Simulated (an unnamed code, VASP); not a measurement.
Two plane-wave programs on HfO2

```xyz
12
Lattice="5.1616 0.0000 -0.0050 0.0000 5.2125 0.0000 -0.8929 0.0000 5.2776" Properties=species:S:1:pos:R:3 pbc="T T T"
Hf    0.7908    2.3827    3.7371
Hf    3.0315    4.9890    4.1743
Hf    3.4779    2.8298    1.5355
Hf    1.2372    0.2235    1.0983
O     1.4464    3.8718    5.1522
O     2.3759    1.2655    2.7592
O     2.8224    1.3407    0.1204
O     1.8928    3.9469    2.5134
O     0.0355    1.7132    1.8384
O     4.6796    4.3194    0.7954
O     4.2332    3.4993    3.4341
O    -0.4109    0.8930    4.4772
```

Alike in both runs: task relaxation of the atoms; functional PBE; k mesh 2 × 2 × 2; occupations fermi-dirac, width 0.01 eV; no spin polarisation.

```csv
,VASP,unnamed code
version,VASP 6.6.1,unnamed code
potentials or method,"VASP PAW PBE potentials, release 64 (Hf_pv, O)",plane-wave PAW DFT
plane-wave cutoff (eV),520,420
valence electrons in the cell,88,152
```

```tsv
	VASP	unnamed code	unnamed code less VASP
gap on the k mesh at the Fermi level, each at its own relaxed structure (eV)	4.02	4.04	+0.017
```

VASP's potentials hold 88 valence electrons a cell and the unnamed code's 152, so a difference there can come from the potentials and not from the codes.

The k mesh is coarse, so the values compare programs but aren't converged. Spin-orbit coupling is off throughout.

Run times:

- unnamed code: 2.9 s of wall time on 4 threads of an AMD EPYC 7R13 (Zen 3), started by `dft run input.yaml --threads 4 --pin off --max-ram 58408MiB --backend cpu --events-out ev --progress --plain --runs-dir out`.

Each run was timed once on a host shared with other jobs, which can slow it. The unnamed code's time covers its whole relaxation, of 2 steps. The unnamed code was a development build. These times show the scale of the cost.
